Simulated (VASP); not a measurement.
Input of a VASP 6.6.1 run:

INCAR

```
PREC = Accurate
ENCUT = 520
EDIFF = 1E-6
ISMEAR = 0
SIGMA = 0.05
LREAL = False
LASPH = True
NELM = 100
ALGO = Normal
ISIF = 2
LWAVE = False
LCHARG = False
GGA = CA
NBANDS = 28
```

File KPOINTS:

```
regular mesh
0
Gamma
  9 9 4
```

POSCAR

```
MgPb2N2
1.0
    3.3917442120      0.0000000000      0.0000000000
   -1.6958721060      2.9373366507      0.0220300249
    0.0000000000      0.0692622002      9.2349600287
Mg Pb N
1 2 2
Direct
    0.0000000000      0.0000000000      0.0000000000
    0.6666666667      0.3333333333      0.2865500000
    0.3333333333      0.6666666667      0.7134500000
    0.6666666667      0.3333333333      0.8618210000
    0.3333333333      0.6666666667      0.1381790000
```

Potentials or basis: VASP PAW LDA potentials, release 64 (Mg, Pb_d, N).

Launch:

```console
$ cat potpaw_LDA.64/Mg/POTCAR potpaw_LDA.64/Pb_d/POTCAR potpaw_LDA.64/N/POTCAR > POTCAR
$ mpirun -np 1 vasp_std > vasp.out
```

(1) Predict the band gap on the k mesh.

(2) What does it give for the pressure?

(3) What does it give for the largest force?

## Answers

(1) 0.61 eV.

(2) -6.3 GPa.

(3) 0.547 eV/Å.

Caveat: the cell differs from its parent crystal (strain +0.0150 x Voigt [0, 0, 0, 1, 0, 0]); the cell stands under tension; spin-orbit coupling is left out, which moves the levels of the heavy elements.

Cost: the LDA single point behind this (5 atoms in its input) needed 3 min (wall time) on one MPI rank of AMD EPYC 9R45 (Zen 5). The host was shared, so the time is rough.
